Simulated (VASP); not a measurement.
PrScO:

```
Pr Sc O
1.0
    -2.71184    2.71184    4.57372
     2.71184   -2.71184    4.57372
     2.71184    2.71184   -4.57372
Pr Sc O
2 2 2
Direct
  0.38576 0.38576 0.00000
  0.13576 0.63576 0.50000
  0.99583 0.99583 0.00000
  0.74583 0.24583 0.50000
  0.77310 0.77310 0.00000
  0.52310 0.02310 0.50000
```

The cell was generated, and may not be a known phase.

| Property | Result |
| --- | --- |
| Program | VASP 6.6.1 |
| Task | relaxation of cell and atoms |
| Functional | PBE |
| Potentials or basis | VASP PAW PBE potentials, release 64 (Pr_3, Sc_sv, O), 4f in core |
| Cutoff | 600 eV |
| k mesh | 4 × 4 × 4 |
| Occupations | gaussian, width 0.2 eV |
| Spin | no spin polarisation |

At the start: pressure -5.8 GPa; volume 22.42 Å³/atom.

Q: Where does the relaxation end?

A: Over 19 steps the energy falls by 575.3 meV/atom and the volume is 19.87 Å³/atom (-11.4 %); space group I4_1md (No. 109, to 0.1 Å) before and after.

The path:
```
step  energy change (eV)  largest force (eV/Å)  pressure (GPa)  volume (Å³)
   1              0.0000                1.9923           -5.82       134.54
   2             -0.7765                2.2333            1.89       119.31
   3             -0.7941                2.7456            3.97       116.65
   4             -1.2825                2.2015            4.41       113.21
   5             -2.0373                1.2395           10.54       103.15
   6             -2.5934                1.2874            2.60       111.09
   7             -2.7844                1.2727           -3.88       120.75
   8             -3.0700                0.9447           -3.74       121.78
   9             -3.2365                0.5078           -2.61       123.26
  10             -3.2385                0.5391           -2.84       123.07
  11             -3.3257                0.2101            0.61       117.78
  12             -3.3269                0.1614            1.13       117.11
  13             -3.3646                0.2092            0.71       117.41
  14             -3.3777                0.5009            0.37       118.03
  15             -3.3853                0.4233            0.39       117.85
  16             -3.4142                0.3424           -0.23       118.97
  17             -3.4401                0.1786           -1.20       120.94
  18             -3.4462                0.1065            1.22       118.04
  19             -3.4519                0.0513            0.19       119.21
```

Final structure:
```
Pr Sc O
1.0
    -2.43835    2.43835    5.01277
     2.43835   -2.43835    5.01277
     2.43835    2.43835   -5.01277
Pr Sc O
2 2 2
Direct
  0.47759 0.47759 0.00000
  0.22759 0.72759 0.50000
  0.94868 0.94868 0.00000
  0.69868 0.19868 0.50000
  0.72841 0.72841 0.00000
  0.47841 0.97841 0.50000
```

Caveat: the run has no spin polarisation; the relaxation stopped at a loose force limit of 0.08 eV/Å, so its end isn't a converged minimum.

The PBE cell relaxation behind this (6 atoms in its input) needed 20 min on one MPI rank of AMD EPYC 9R14 (Zen 4). The command was `mpirun -np 1 vasp_std > vasp.out`. The host was shared, so the time is rough.
